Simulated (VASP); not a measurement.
A run of VASP 6.6.1 is set up as follows.

Contents of INCAR:

```
SYSTEM = Ge
PREC = Accurate
ENCUT = 410
EDIFF = 1E-6
ISMEAR = 0
SIGMA = 0.03
LREAL = .FALSE.
LASPH = .TRUE.
NELM = 120
ALGO = Normal
ISIF = 2
LWAVE = .FALSE.
LCHARG = .FALSE.
LDIPOL = .TRUE.
IDIPOL = 3
DIPOL = 0.5 0.5 0.292
GGA = PE
IVDW = 12
NBANDS = 21
GGA_COMPAT = .FALSE.
NELMDL = -8
```

KPOINTS

```
regular mesh
0
G
  12 12 1
  0 0 0
```

Contents of POSCAR:

```
Ge
1.0
    4.0211921826      0.0000000000      0.0000000000
   -2.0105960913      3.4824545836      0.0000000000
    0.0000000000      0.0000000000     25.1599999975
Ge
2
Direct
    0.3333333333      0.6666666667      0.2781234871
    0.6666666667      0.3333333333      0.3053423317
```

Potentials or basis: VASP PAW PBE potentials, release 64 (Ge_d).

Launch:

```sh
$ cat potpaw_PBE.64/Ge_d/POTCAR > POTCAR
$ mpirun -np 1 vasp_std > vasp.out
```

Problem. Estimate the dispersion energy per atom.

Solution. -0.154 eV.

Problem. Estimate the largest force.

Solution. 0.003 eV/Å.

Problem. Estimate the band gap on the k mesh.

Solution. Zero (filled and empty bands touch).

Forces in eV/Å, atoms in the order of the input:
```
Ge   0.000  0.000 -0.003
Ge   0.000  0.000  0.003
```

Timing: the PBE+D3(BJ) single point behind this (2 atoms in its input) took 2.2 min on one MPI rank of Intel Xeon 8259CL. The host was shared with other jobs, which can slow a run.
